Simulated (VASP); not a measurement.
# Fe (P6_3/mmc) in VASP: further runs, part 2 of 3

VASP 6.6.1. Earlier steps stand in the parts before.

### 3 Single point, PBEsol (volume scaled by 1.01)

Input file INCAR:

```
SYSTEM = Fe
PREC = Accurate ; ENCUT = 520
EDIFF = 1E-7 ; ISMEAR = -1
SIGMA = 0.08 ; LREAL = .False.
LASPH = .True. ; NELM = 60
ALGO = Normal ; ISIF = 2
LWAVE = .False. ; LCHARG = .False.
GGA = PS ; NBANDS = 15
```

Input file KPOINTS:

```
Automatic mesh
0
Gamma
  17 17 10
  0 0 0
```

Input file POSCAR:

```
Fe
1.0
    2.4422445470      0.0000000000      0.0000000000
   -1.2211222735      2.1150458200      0.0000000000
    0.0000000000      0.0000000000      3.8546984657
Fe
2
Direct
    0.3333333333      0.6666666667      0.2500000000
    0.6666666667      0.3333333333      0.7500000000
```

Potentials or basis: VASP PAW PBE potentials, release 64 (Fe).

On the command line:

```sh
> cat potpaw_PBE.64/Fe/POTCAR > POTCAR
> mpirun -np 1 vasp_std > vasp.out
```

OUTCAR:

```text
SYSTEM = Fe
   PREC = Accurate
   ENCUT = 520
   EDIFF = 1E-7
   ISMEAR = -1
   LREAL = .False.
   LASPH = .True.
   NELM = 60
   ISIF = 2
   GGA = PS

 ion  position               nearest neighbor table
   1  0.333  0.667  0.250-   2 2.39   2 2.39   2 2.39   2 2.39   2 2.39   2 2.39
   2  0.667  0.333  0.750-   1 2.39   1 2.39   1 2.39   1 2.39   1 2.39   1 2.39

  LATTYP: Found a hexagonal cell.
 ALAT       =     2.4422445470
 C/A-ratio  =     1.5783425417

  Lattice vectors:

 A1 = (   2.4422445470,   0.0000000000,   0.0000000000)
 A2 = (  -1.2211222735,   2.1150458200,   0.0000000000)
 A3 = (   0.0000000000,   0.0000000000,   3.8546984657)

Analysis of symmetry for initial positions (statically):
=====================================================================
 Subroutine PRICEL returns:
 Original cell was already a primitive cell.

 Routine SETGRP: Setting up the symmetry group for a
 hexagonal supercell.

 Subroutine GETGRP returns: Found 24 space group operations
 (whereof 12 operations were pure point group operations)
 out of a pool of 24 trial point group operations.

The static configuration has the point symmetry D_3d.
 The point group associated with its full space group is D_6h.

Analysis of symmetry for dynamics (positions and initial velocities):
=====================================================================
 Subroutine PRICEL returns:
 Original cell was already a primitive cell.

 Routine SETGRP: Setting up the symmetry group for a
 hexagonal supercell.

 Subroutine GETGRP returns: Found 24 space group operations
 (whereof 12 operations were pure point group operations)
 out of a pool of 24 trial point group operations.

The dynamic configuration has the point symmetry D_3d.
 The point group associated with its full space group is D_6h.

 Subroutine INISYM returns: Found 24 space group operations
[... 117 lines left out ...]
     AMIX_MAG =   1.60;   BMIX_MAG =  1.00
  volume/ion in A,a.u.               =       9.96        67.18
  Fermi-wavevector in a.u.,A,eV,Ry     =   1.522001  2.876166 31.517735  2.316488
  Thomas-Fermi vector in A             =   2.630640
   LORBIT       =      0    0 simple, 1 ext, 2 COOP (PROOUT), +10 PAW based schemes
   GGA     = PS    functional components
   LHFCALC =     F    Hartree Fock is set to
   AEXX    =    0.0000 exact exchange contribution
   IVDW    =     0    specifies the selected vdW correction
   LEPSILON=     F    determine dielectric tensor
   LRPA    =     F    only Hartree local field effects (RPA)
 non-spin polarized calculation
  energy-cutoff  :      520.00
  volume of cell :       19.91
 maximum number of plane-waves:       552
   NGX =  9   NGY =  9   NGZ = 15

 number of electron      16.0000010 magnetization

 Free energy of the ion-electron system (eV)
  ---------------------------------------------------
  ext. energy  EPLUGINS =         0.00000000
  ---------------------------------------------------
  free energy    TOTEN  =       -17.89147180 eV

  energy without entropy =      -17.83748985  energy(sigma->0) =      -17.86448083

 E-fermi :   7.0122     XC(G=0): -14.0890

 val. band max:        7.0113446197   @ k =   0.2941   0.0000   0.2000
 cond. band min:       7.0185769893   @ k =   0.2941   0.0000   0.1000
 fundamental gap:      0.0072323696
 Fermi energy:         7.0121995656

 k-point     1 :       0.0000    0.0000    0.0000
  band No.  band energies     occupation
      1      -2.0849      2.00000
      2       1.9101      2.00000
      3       5.2929      2.00000
      4       5.2929      2.00000
      5       5.4375      2.00000
      6       5.7808      2.00000
      7       5.7808      2.00000
      8       6.1284      1.99997
      9       6.1285      1.99997
     10       7.5466      0.00251
     11       7.7523      0.00019
     12       7.7523      0.00019
     13      16.0219      0.00000
     14      29.0664      0.00000
[... 401 lines left out ...]
      2       3.2275      2.00000
      3       3.5651      2.00000
      4       3.7492      2.00000
      5       5.0484      2.00000
      6       5.4539      2.00000
      7       5.8558      2.00000
      8       6.5285      1.99528
      9       7.1237      0.39778
     10       7.6662      0.00056
     11       7.9752      0.00001
     12      14.4873      0.00000
     13      16.4413      0.00000
     14      20.6074      0.00000
     15      21.3821      0.00000

 [... further k-points ...]
[... 5 lines left out ...]
  --------------------------------------------------------------------------------------
  -------------------------------------------------------------------------------------
  Total       -0.6057570     -0.6057570     -0.5302968     -0.0000000      0.0000000     -0.0000000
  in kB      -48.7427126    -48.7427126    -42.6707475     -0.0000000      0.0000000     -0.0000000
  external PRESSURE =     -46.7187242 kB  Pullay stress =       0.0000000 kB

 VOLUME and BASIS-vectors are now :
 -----------------------------------------------------------------------------
  energy-cutoff  :      520.00
  volume of cell :       19.91
      direct lattice vectors                 reciprocal lattice vectors
     2.442244547  0.000000000  0.000000000     0.409459405  0.236401498  0.000000000
    -1.221122274  2.115045820  0.000000000     0.000000000  0.472802996  0.000000000
     0.000000000  0.000000000  3.854698466     0.000000000  0.000000000  0.259423664

 POSITION                                       TOTAL-FORCE (eV/Angst)
 -----------------------------------------------------------------------------------
     -0.00000      1.41003      0.96367         0.000000     -0.000000      0.000000
      1.22112      0.70502      2.89102        -0.000000      0.000000      0.000000
 -----------------------------------------------------------------------------------
    total drift:                                0.000000     -0.000000     -0.000000

  FREE ENERGIE OF THE ION-ELECTRON SYSTEM (eV)
  ---------------------------------------------------
  free  energy   TOTEN  =       -17.8914718022 eV

  energy  without entropy=      -17.8374898524  energy(sigma->0) =      -17.86448083
```

OSZICAR:

```text
N       E                     dE             d eps       ncg     rms          rms(c)
DAV:   1     0.745527357980E+02    0.74553E+02   -0.72077E+03  6084   0.143E+03
DAV:   2    -0.195351691474E+02   -0.94088E+02   -0.84064E+02  5940   0.244E+02
DAV:   3    -0.214069484247E+02   -0.18718E+01   -0.18055E+01  7256   0.504E+01
DAV:   4    -0.214181938428E+02   -0.11245E-01   -0.11244E-01  7004   0.330E+00
DAV:   5    -0.214183430198E+02   -0.14918E-03   -0.14918E-03  7333   0.377E-01    0.189E+01
DAV:   6    -0.181236680584E+02    0.32947E+01   -0.13514E+01  6591   0.790E+01    0.247E+00
DAV:   7    -0.179335357972E+02    0.19013E+00   -0.91495E-01  6990   0.189E+01    0.100E+00
DAV:   8    -0.179061698073E+02    0.27366E-01   -0.50128E-03  8896   0.110E+00    0.520E-01
DAV:   9    -0.178914683380E+02    0.14701E-01   -0.25343E-03  9022   0.622E-01    0.703E-02
DAV:  10    -0.178914986321E+02   -0.30294E-04   -0.20209E-04  7861   0.254E-01    0.431E-02
DAV:  11    -0.178914710046E+02    0.27627E-04   -0.15240E-05  7918   0.855E-02    0.312E-03
DAV:  12    -0.178914715062E+02   -0.50165E-06   -0.86741E-07  6556   0.107E-02    0.170E-03
DAV:  13    -0.178914716685E+02   -0.16232E-06   -0.74962E-09  3831   0.105E-03    0.383E-04
DAV:  14    -0.178914718071E+02   -0.13859E-06   -0.18533E-09  3502   0.472E-04    0.540E-05
DAV:  15    -0.178914718022E+02    0.49317E-08   -0.42995E-10  3341   0.279E-04
   1 F= -.17891472E+02 E0= -.17864481E+02  d E =-.539819E-01
```

Run time: 38 s. Hardware: 1 thread of AMD EPYC 9R14 (Zen 4), shared host; peak memory 0.13 GiB.

What came out:

| Item | Value |
| --- | --- |
| Free energy | -17.8915 eV |
| Pressure | -4.7 GPa |
| Band gap on the k mesh | zero (band 8 reaches 7.88 eV, above the bottom of band 9 at 5.99 eV) |

Stress tensor (GPa, compression positive):
```
-4.87  0.00  0.00
 0.00 -4.87  0.00
 0.00  0.00 -4.27
```

Levels at points of the mesh, in eV from the Fermi level:
```csv
k point,band 6,band 7,band 8,band 9,band 10,band 11
"(0.00, 0.00, 0.00)",-1.23,-1.23,-0.88,-0.88,0.53,0.74
"(0.00, 0.00, 0.50)",-1.84,-1.84,-1.84,0.34,0.34,0.34
```

Caveat: the PAW data sets were made with another functional, which shifts forces and pressure a little; the run has no spin polarisation. Spin polarisation is off, so any magnetic state and its effect on volume and gap are missing.

### 4 Single point, PBEsol (volume scaled by 1.02)

Input file INCAR:

```
SYSTEM = Fe
ALGO = Normal
EDIFF = 1E-6
ENCUT = 520
GGA = PS
ISIF = 2
ISMEAR = -1
LASPH = .True.
LCHARG = .False.
LREAL = .False.
LWAVE = .False.
NBANDS = 15
NELM = 100
PREC = Accurate
SIGMA = 0.08
```

Input file KPOINTS:

```
k-points
0
Gamma
  17 17 10
  0 0 0
```

Input file POSCAR:

```
Fe
1.0
    2.4502783040      0.0000000000      0.0000000000
   -1.2251391520      2.1220032576      0.0000000000
    0.0000000000      0.0000000000      3.8673784861
Fe
2
Direct
    0.3333333333      0.6666666667      0.2500000000
    0.6666666667      0.3333333333      0.7500000000
```

Potentials or basis: VASP PAW PBE potentials, release 64 (Fe).

On the command line:

```sh
> cat potpaw_PBE.64/Fe/POTCAR > POTCAR
> mpirun -np 1 vasp_std > vasp.out
```

OUTCAR:

```text
SYSTEM = Fe
   EDIFF = 1E-6
   ENCUT = 520
   GGA = PS
   ISIF = 2
   ISMEAR = -1
   LASPH = .True.
   LREAL = .False.
   NELM = 100
   PREC = Accurate

 ion  position               nearest neighbor table
   1  0.333  0.667  0.250-   2 2.40   2 2.40   2 2.40   2 2.40   2 2.40   2 2.40
   2  0.667  0.333  0.750-   1 2.40   1 2.40   1 2.40   1 2.40   1 2.40   1 2.40

  LATTYP: Found a hexagonal cell.
 ALAT       =     2.4502783040
 C/A-ratio  =     1.5783425417

  Lattice vectors:

 A1 = (   2.4502783040,   0.0000000000,   0.0000000000)
 A2 = (  -1.2251391520,   2.1220032576,   0.0000000000)
 A3 = (   0.0000000000,   0.0000000000,   3.8673784861)

Analysis of symmetry for initial positions (statically):
=====================================================================
 Subroutine PRICEL returns:
 Original cell was already a primitive cell.

 Routine SETGRP: Setting up the symmetry group for a
 hexagonal supercell.

 Subroutine GETGRP returns: Found 24 space group operations
 (whereof 12 operations were pure point group operations)
 out of a pool of 24 trial point group operations.

The static configuration has the point symmetry D_3d.
[... 176 lines left out ...]
      6       5.6845      2.00000
      7       5.6845      2.00000
      8       6.0268      1.99996
      9       6.0268      1.99996
     10       7.4287      0.00262
     11       7.6276      0.00022
     12       7.6276      0.00022
     13      15.8057      0.00000
     14      28.8732      0.00000
[... 401 lines left out ...]
      2       3.1630      2.00000
      3       3.4980      2.00000
      4       3.6819      2.00000
      5       4.9628      2.00000
      6       5.3615      2.00000
      7       5.7571      2.00000
      8       6.4214      1.99483
      9       7.0082      0.40200
     10       7.5418      0.00064
     11       7.8468      0.00001
     12      14.3039      0.00000
     13      16.2366      0.00000
     14      20.3903      0.00000
     15      21.1447      0.00000

 [... further k-points ...]

------------------------ aborting loop because EDIFF is reached ----------------------------------------

  FORCE on cell =-STRESS in cart. coord.  units (eV):
  Direction    XX          YY          ZZ          XY          YZ          ZX
  --------------------------------------------------------------------------------------
  -------------------------------------------------------------------------------------
  Total       -0.9685302     -0.9685302     -0.9093682     -0.0000000      0.0000000      0.0000000
  in kB      -77.1694880    -77.1694880    -72.4556429     -0.0000000      0.0000000      0.0000000
  external PRESSURE =     -75.5982063 kB  Pullay stress =       0.0000000 kB

 VOLUME and BASIS-vectors are now :
 -----------------------------------------------------------------------------
  energy-cutoff  :      520.00
  volume of cell :       20.11
      direct lattice vectors                 reciprocal lattice vectors
     2.450278304  0.000000000  0.000000000     0.408116906  0.235626405  0.000000000
    -1.225139152  2.122003258  0.000000000     0.000000000  0.471252811  0.000000000
     0.000000000  0.000000000  3.867378486     0.000000000  0.000000000  0.258573089

 POSITION                                       TOTAL-FORCE (eV/Angst)
 -----------------------------------------------------------------------------------
     -0.00000      1.41467      0.96684        -0.000000      0.000000      0.000000
      1.22514      0.70733      2.90053         0.000000     -0.000000      0.000000
 -----------------------------------------------------------------------------------
    total drift:                                0.000000     -0.000000     -0.000000

  FREE ENERGIE OF THE ION-ELECTRON SYSTEM (eV)
  ---------------------------------------------------
  free  energy   TOTEN  =       -17.8839237347 eV

  energy  without entropy=      -17.8291719442  energy(sigma->0) =      -17.85654784
```

OSZICAR:

```text
N       E                     dE             d eps       ncg     rms          rms(c)
DAV:   1     0.753676748448E+02    0.75368E+02   -0.72910E+03  6036   0.144E+03
DAV:   2    -0.193829849412E+02   -0.94751E+02   -0.84685E+02  5940   0.246E+02
DAV:   3    -0.214217590831E+02   -0.20388E+01   -0.19637E+01  7326   0.522E+01
DAV:   4    -0.214338866155E+02   -0.12128E-01   -0.12126E-01  6997   0.344E+00
DAV:   5    -0.214340401851E+02   -0.15357E-03   -0.15357E-03  7312   0.382E-01    0.187E+01
DAV:   6    -0.181259252383E+02    0.33081E+01   -0.13824E+01  6605   0.796E+01    0.261E+00
DAV:   7    -0.179255591270E+02    0.20037E+00   -0.96796E-01  6983   0.195E+01    0.995E-01
DAV:   8    -0.178986662962E+02    0.26893E-01   -0.53062E-03  8865   0.114E+00    0.518E-01
DAV:   9    -0.178839244886E+02    0.14742E-01   -0.25634E-03  9089   0.628E-01    0.720E-02
DAV:  10    -0.178839523894E+02   -0.27901E-04   -0.21196E-04  7826   0.263E-01    0.439E-02
DAV:  11    -0.178839232190E+02    0.29170E-04   -0.16157E-05  7815   0.876E-02    0.298E-03
DAV:  12    -0.178839237347E+02   -0.51570E-06   -0.86020E-07  4643   0.111E-02
   1 F= -.17883924E+02 E0= -.17856548E+02  d E =-.547518E-01
```

Wall time 29 s (1 thread of AMD EPYC 9R14 (Zen 4), shared host); peak memory 0.13 GiB.

Results:

| Item | Value |
| --- | --- |
| Free energy | -17.8839 eV |
| Pressure | -7.6 GPa |
| Band gap on the k mesh | zero (band 8 reaches 7.75 eV, above the bottom of band 9 at 5.89 eV) |

Stress tensor (GPa, compression positive):
```
-7.72  0.00  0.00
 0.00 -7.72  0.00
 0.00  0.00 -7.25
```

Levels at points of the mesh, in eV from the Fermi level:
```tsv
k point	band 4	band 5	band 6	band 7	band 8	band 9	band 10	band 11	band 12	band 13
(0.00, 0.00, 0.00)	-1.69	-1.55	-1.21	-1.21	-0.87	-0.87	0.53	0.73	0.73	8.91
(0.00, 0.00, 0.50)	-2.12	-1.82	-1.82	-1.82	-1.82	0.33	0.33	0.33	0.33	17.34
```

Caveat: the PAW data sets were made with another functional, which shifts forces and pressure a little; the run has no spin polarisation. Spin polarisation is off, so any magnetic state and its effect on volume and gap are missing.

[end of part 2 of 3]
